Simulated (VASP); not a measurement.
# BeS (P1) in VASP: notebook, part 2 of 2

VASP 6.6.1. Earlier steps stand in the parts before.

### Step 3. Single point, r2SCAN

The input, POSCAR:

```
BeS
1.0
    5.8827700809      0.0000000000      0.0000000000
    0.0000000000      5.8827700809      0.0000000000
    0.0000000000      0.0000000000      8.8241551214
Be S
12 12
Direct
   -0.0145436587     -0.0042768967     -0.0366898582
    0.0474954819     -0.0253842999      0.3402513848
   -0.0269903460      0.0201107639      0.6814332837
    0.0041422663      0.4681986483     -0.0070301348
   -0.0127320971      0.5407491634      0.3527342796
   -0.0247167572      0.5378869064      0.6710081496
    0.4967204157      0.0301808498      0.0457383165
    0.5434196741      0.0429840018      0.3025248268
    0.4949454016      0.0199723937      0.6735234046
    0.4885001386      0.4797058123     -0.0051056446
    0.5092869446      0.4917482683      0.3644982387
    0.4601964657      0.4924753067      0.6597746662
    0.2519976099      0.2456944569      0.1532769972
    0.2353464407      0.2477931281      0.5092672259
    0.2711312831      0.2603411282      0.8368124651
    0.2453294928      0.7279636874      0.1661805555
    0.2705074273      0.7326556946      0.4954010826
    0.2453364623      0.7661096623      0.8311941369
    0.7400544200      0.2424636660      0.1551959345
    0.7253468929      0.2758445388      0.4881118862
    0.7599574586      0.2386022198      0.8460676288
    0.7591678646      0.7479947269      0.1930438639
    0.7741551917      0.7458659678      0.5072656746
    0.7313049704      0.7421488414      0.8061903833
```

The input, INCAR.step1:

```
SYSTEM = BeS
PREC = Accurate ; ENCUT = 520
ISMEAR = -1 ; SIGMA = 0.052
LREAL = Auto ; LASPH = .TRUE.
NELM = 100 ; NBANDS = 66
GGA = PE ; ALGO = Normal
EDIFF = 1E-4 ; LWAVE = .TRUE.
LCHARG = .FALSE.
```

The input, INCAR.step2:

```
SYSTEM = BeS
PREC = Accurate ; ENCUT = 520
EDIFF = 1E-7 ; ISMEAR = -1
SIGMA = 0.052 ; LREAL = Auto
LASPH = .TRUE. ; NELM = 100
ALGO = Normal ; ISIF = 2
LWAVE = .FALSE. ; LCHARG = .FALSE.
METAGGA = R2SCAN ; LMIXTAU = .TRUE.
NBANDS = 66 ; ISTART = 1
```

The input, KPOINTS:

```
regular mesh
0
G
  2 2 2
  0 0 0
```

Potentials or basis: VASP PAW PBE potentials, release 64 (Be, S).

Started as:

```
$ cat potpaw_PBE.64/Be/POTCAR potpaw_PBE.64/S/POTCAR > POTCAR
$ cp INCAR.step1 INCAR
$ mpirun -np 1 vasp_std > vasp.out
$ cp INCAR.step2 INCAR
$ mpirun -np 1 vasp_std > vasp.out
```

OUTCAR:

```text
SYSTEM = BeS
   PREC = Accurate
   ENCUT = 520
   EDIFF = 1E-7
   ISMEAR = -1
   LREAL = Auto
   LASPH = .TRUE.
   NELM = 100
   ISIF = 2
   METAGGA = R2SCAN
   ISTART = 1

 ion  position               nearest neighbor table
   1  0.985  0.996  0.963-  21 2.21  18 2.35  24 2.53  15 2.55
   2  0.047  0.975  0.340-  17 2.37  16 2.41  14 2.46  22 2.52  23 2.56
   3  0.973  0.020  0.681-  21 2.31  24 2.43  23 2.52  14 2.55  18 2.56
   4  0.004  0.468  0.993-  21 2.36  13 2.42  15 2.42  19 2.50  16 2.59
   5  0.987  0.541  0.353-  23 2.21  22 2.30  17 2.37  16 2.50  20 2.50
   6  0.975  0.538  0.671-  24 2.22  23 2.23  18 2.51
   7  0.497  0.030  0.046-  19 2.13  13 2.14   8 2.28  16 2.55
   8  0.543  0.043  0.303-  19 2.10   7 2.28  22 2.36  20 2.39  13 2.47
   9  0.495  0.020  0.674-  15 2.41  24 2.44  14 2.50  18 2.51  21 2.53
  10  0.489  0.480  0.995-  15 2.29  13 2.41  19 2.48  21 2.51  16 2.54
  11  0.509  0.492  0.364-  20 2.10  17 2.31  23 2.50  14 2.51
  12  0.460  0.492  0.660-  17 2.31  15 2.35  14 2.36  20 2.52  24 2.52  18 2.54
  13  0.252  0.246  0.153-   7 2.14  10 2.41   4 2.42   8 2.47
[... 232 lines left out ...]
  band No.  band energies     occupation
      1      -9.5844      2.00000
      2      -8.4125      2.00000
      3      -8.2794      2.00000
      4      -7.6629      2.00000
      5      -7.5958      2.00000
      6      -6.5427      2.00000
[... 493 lines left out ...]
     59      11.4617      0.00000
     60      11.5559      0.00000
 [bands above 60 left out]

------------------------ aborting loop because EDIFF is reached ----------------------------------------

  FORCE on cell =-STRESS in cart. coord.  units (eV):
  Direction    XX          YY          ZZ          XY          YZ          ZX
  --------------------------------------------------------------------------------------
  -------------------------------------------------------------------------------------
  Total        1.7259941     -6.5479213     20.2931922     -0.5008166     -0.2359427     -2.0461426
  in kB        9.0555117    -34.3539874    106.4692189     -2.6275585     -1.2378848    -10.7351866
  external PRESSURE =      27.0569144 kB  Pullay stress =       0.0000000 kB

 VOLUME and BASIS-vectors are now :
 -----------------------------------------------------------------------------
  energy-cutoff  :      520.00
  volume of cell :      305.38
      direct lattice vectors                 reciprocal lattice vectors
     5.882770081  0.000000000  0.000000000     0.169987946  0.000000000  0.000000000
     0.000000000  5.882770081  0.000000000     0.000000000  0.169987946  0.000000000
     0.000000000  0.000000000  8.824155121     0.000000000  0.000000000  0.113325297

 POSITION                                       TOTAL-FORCE (eV/Angst)
 -----------------------------------------------------------------------------------
      5.79721      5.85761      8.50040         0.241626     -0.002857     -0.133838
      0.27940      5.73344      3.00243         0.428415     -0.263263     -0.106395
      5.72399      0.11831      6.01307         0.155327      0.012381     -0.067757
      0.02437      2.75431      8.76212         0.576274     -0.437976      0.036060
      5.80787      3.18110      3.11258        -0.051415      0.565715      0.434688
      5.73737      3.16426      5.92108        -0.017696      0.570809      0.082607
[... 16 lines left out ...]
      4.55418      4.38776      4.47619         2.279297      1.283809      0.666084
      4.30210      4.36589      7.11395        -0.693497     -0.951165      0.115919
 -----------------------------------------------------------------------------------
    total drift:                                0.007978      0.001293      0.001899

  FREE ENERGIE OF THE ION-ELECTRON SYSTEM (eV)
  ---------------------------------------------------
  free  energy   TOTEN  =      -139.3738339638 eV

  energy  without entropy=     -139.3069873367  energy(sigma->0) =     -139.34041065
```

OUTCAR.step1:

```text
SYSTEM = BeS
   PREC = Accurate
   ENCUT = 520
   ISMEAR = -1
   LREAL = Auto
   LASPH = .TRUE.
   NELM = 100
[... 779 lines left out ...]
      5.73737      3.16426      5.92108         0.038389      0.434986      0.086397
[... 16 lines left out ...]
      4.55418      4.38776      4.47619         1.914929      1.170324      0.483068
      4.30210      4.36589      7.11395        -0.645909     -0.787289      0.201740
 -----------------------------------------------------------------------------------
    total drift:                                0.004720      0.005452      0.002582

  FREE ENERGIE OF THE ION-ELECTRON SYSTEM (eV)
  ---------------------------------------------------
  free  energy   TOTEN  =       -86.2629609229 eV

  energy  without entropy=      -86.1872205589  energy(sigma->0) =      -86.22509074
```

Wall time 7.8 min (1 thread of Intel Xeon 6975P-C (Granite Rapids), shared host); peak memory 0.46 GiB.

Results:

* Free energy: -139.3738 eV
* Pressure: 2.7 GPa
* Largest force: 2.744 eV/Å
* Band gap on the k mesh: zero (band 48 reaches 7.68 eV, above the bottom of band 49 at 7.40 eV)

Forces in eV/Å, atoms in the order of the input:
```
Be   0.242 -0.003 -0.134
Be   0.428 -0.263 -0.106
Be   0.155  0.012 -0.068
Be   0.576 -0.438  0.036
Be  -0.051  0.566  0.435
Be  -0.018  0.571  0.083
Be  -0.549  0.447 -0.116
Be   0.441  0.194  0.278
Be  -0.639 -0.131  0.311
Be  -0.530 -0.504  0.233
Be  -0.405  0.762 -0.029
Be  -0.524 -0.108 -0.023
S   -0.493 -1.244  0.467
S   -1.866 -1.870  0.742
S    1.579  1.759 -0.249
S   -0.176 -0.112 -0.935
S    1.544 -0.913 -1.025
S   -1.863  1.462  0.427
S   -0.232  0.151 -1.017
S   -1.138  0.035 -1.060
S    2.393 -1.019 -0.509
S   -0.460  0.315  1.477
S    2.279  1.284  0.666
S   -0.693 -0.951  0.116
```

Levels at points of the mesh, in eV from the Fermi level:
```csv
k point,band 45,band 46,band 47,band 48,band 49,band 50,band 51,band 52
"(0.00, 0.00, 0.00)",-0.43,-0.32,-0.24,-0.01,0.12,0.24,0.52,0.60
"(0.50, 0.00, 0.00)",-0.49,-0.30,-0.04,0.10,0.62,0.79,0.94,1.00
"(0.00, 0.50, 0.00)",-0.52,-0.37,-0.22,0.01,0.16,0.72,0.81,1.17
"(0.50, 0.50, 0.00)",-0.97,-0.64,-0.49,-0.28,2.21,2.36,2.42,2.54
"(0.00, 0.00, 0.50)",-0.78,-0.56,-0.37,-0.33,-0.18,0.07,0.43,0.70
"(0.50, 0.00, 0.50)",-1.18,-1.00,-0.58,-0.33,0.07,0.20,1.11,1.39
"(0.00, 0.50, 0.50)",-1.15,-1.04,-0.60,-0.23,-0.04,0.25,1.07,1.17
"(0.50, 0.50, 0.50)",-2.67,-2.56,-2.44,-2.13,1.22,1.45,1.66,1.81
```

Caveat: the k points lie up to 0.53 Å⁻¹ apart; the PAW data sets were made with another functional, which shifts forces and pressure a little.

### Step 4. Single point, r2SCAN

The input, POSCAR:

```
BeS
1.0
    5.8827700809      0.0000000000      0.0000000000
    0.0000000000      5.8827700809      0.0000000000
    0.0000000000      0.0000000000      8.8241551214
Be S
12 12
Direct
   -0.0171453242     -0.0057501822     -0.0538649869
    0.0751445312     -0.0416164488      0.3415640317
   -0.0367092368      0.0289589764      0.6870546717
    0.0162146402      0.4459387268     -0.0094880472
   -0.0197454598      0.5691114822      0.3664920840
   -0.0365001516      0.5652121287      0.6738789060
    0.4857468439      0.0526093993      0.0648719330
    0.5717855625      0.0647528281      0.2921459295
    0.4818456205      0.0261050488      0.6804224220
    0.4744433254      0.4611825658     -0.0040363071
    0.5072618782      0.5021658095      0.3776571189
    0.4339445474      0.4872735056      0.6560999802
    0.2502282054      0.2368561036      0.1487392257
    0.2184839765      0.2370136825      0.5162867082
    0.2887299651      0.2739626023      0.8375448865
    0.2426423233      0.7180321416      0.1627235673
    0.2875786367      0.7203648862      0.4896568499
    0.2332115621      0.7806087841      0.8319890005
    0.7340043790      0.2399395150      0.1466659394
    0.7078530935      0.2868561880      0.4790885860
    0.7776999504      0.2283488869      0.8501381602
    0.7607310737      0.7490850296      0.2096527061
    0.7969747135      0.7512115788      0.5127167347
    0.7197719683      0.7338843675      0.7943337241
```

The input, INCAR.step1:

```
PREC     = Accurate       # precision mode
ENCUT    = 520            # plane-wave cutoff, eV
ISMEAR   = -1             # smearing method
SIGMA    = 0.052          # smearing width, eV
LREAL    = Auto         
LASPH    = T              # aspherical terms in the spheres
NELM     = 80             # most SCF steps
NBANDS   = 66             # bands
GGA      = PE             # functional
ALGO     = Normal         # electronic algorithm
EDIFF    = 1E-4           # SCF threshold, eV
LWAVE    = T              # write WAVECAR
LCHARG   = F              # write CHGCAR
```

The input, INCAR.step2:

```
PREC     = Accurate       # precision mode
ENCUT    = 520            # plane-wave cutoff, eV
EDIFF    = 1E-6           # SCF threshold, eV
ISMEAR   = -1             # smearing method
SIGMA    = 0.052          # smearing width, eV
LREAL    = Auto         
LASPH    = T              # aspherical terms in the spheres
NELM     = 80             # most SCF steps
ALGO     = Normal         # electronic algorithm
ISIF     = 2              # what is computed and relaxed
LWAVE    = F              # write WAVECAR
LCHARG   = F              # write CHGCAR
METAGGA  = R2SCAN         # meta-GGA
LMIXTAU  = T            
NBANDS   = 66             # bands
ISTART   = 1
```

The input, KPOINTS:

```
Automatic mesh
0
Gamma
  2 2 2
```

Started as:

```
$ cat potpaw_PBE.64/Be/POTCAR potpaw_PBE.64/S/POTCAR > POTCAR
$ cp INCAR.step1 INCAR
$ mpirun -np 1 vasp_std > vasp.out
$ cp INCAR.step2 INCAR
$ mpirun -np 1 vasp_std > vasp.out
```

Wall time 7.3 min (1 thread of Intel Xeon 6975P-C (Granite Rapids), shared host); peak memory 0.47 GiB.

Results (log left out):

```yaml
Free_energy: -142.4928 eV
Pressure: 9.2 GPa
Largest_force: 3.638 eV/Å
Band_gap_on_the_k_mesh: zero (band 48 reaches 7.41 eV, above the bottom of band 49 at 7.18 eV)
```

Forces in eV/Å, atoms in the order of the input:
```
Be   0.523 -0.632  0.312
Be   0.413 -0.015 -0.091
Be   0.453 -0.128 -0.723
Be   0.521 -0.391  0.113
Be   0.364 -0.045 -0.024
Be   0.437  0.347  0.415
Be  -0.131 -0.781 -1.288
Be   0.349 -0.560  1.878
Be  -0.903 -0.211  0.389
Be  -0.169 -0.231  0.739
Be  -0.440  1.525 -0.729
Be  -0.391 -0.229  0.089
S   -1.657 -1.003  0.924
S   -2.176 -2.695  1.112
S    2.252  2.486 -0.443
S   -0.434 -0.546 -0.557
S    1.769 -0.887 -0.649
S   -2.636  2.121 -0.351
S    0.761  1.453 -1.351
S   -0.507 -0.703 -0.300
S    2.416 -0.744 -1.897
S   -0.927  0.681  0.573
S    1.819  2.237  0.631
S   -1.704 -1.048  1.229
```

Stress tensor (GPa, compression positive):
```
10.08 -1.33 -2.81
-1.33  1.67 -0.69
-2.81 -0.69 15.92
```

Levels at points of the mesh, in eV from the Fermi level:
| k point | band 44 | band 45 | band 46 | band 47 | band 48 | band 49 | band 50 | band 51 | band 52 | band 53 |
| --- | --- | --- | --- | --- | --- | --- | --- | --- | --- | --- |
| (0.00, 0.00, 0.00) | -0.63 | -0.58 | -0.38 | -0.19 | -0.06 | 0.13 | 0.48 | 0.92 | 1.04 | 1.12 |
| (0.50, 0.00, 0.00) | -1.09 | -0.87 | -0.57 | -0.34 | 0.03 | 0.82 | 1.16 | 1.42 | 1.62 | 1.72 |
| (0.00, 0.50, 0.00) | -0.85 | -0.76 | -0.69 | -0.57 | -0.14 | 0.24 | 1.03 | 1.38 | 1.68 | 1.75 |
| (0.50, 0.50, 0.00) | -2.75 | -1.14 | -0.90 | -0.60 | -0.09 | 1.78 | 2.02 | 2.13 | 2.33 | 2.47 |
| (0.00, 0.00, 0.50) | -0.86 | -0.69 | -0.62 | -0.31 | -0.12 | 0.16 | 0.25 | 0.61 | 1.15 | 1.37 |
| (0.50, 0.00, 0.50) | -1.33 | -1.19 | -1.16 | -1.05 | -0.25 | 0.11 | 1.02 | 1.29 | 1.73 | 1.87 |
| (0.00, 0.50, 0.50) | -1.26 | -1.17 | -0.89 | -0.56 | -0.35 | -0.20 | 0.98 | 1.30 | 1.47 | 1.74 |
| (0.50, 0.50, 0.50) | -2.59 | -2.42 | -2.23 | -2.19 | -1.54 | 1.21 | 1.57 | 1.71 | 1.88 | 2.06 |

Caveat: the k points lie up to 0.53 Å⁻¹ apart; the PAW data sets were made with another functional, which shifts forces and pressure a little.
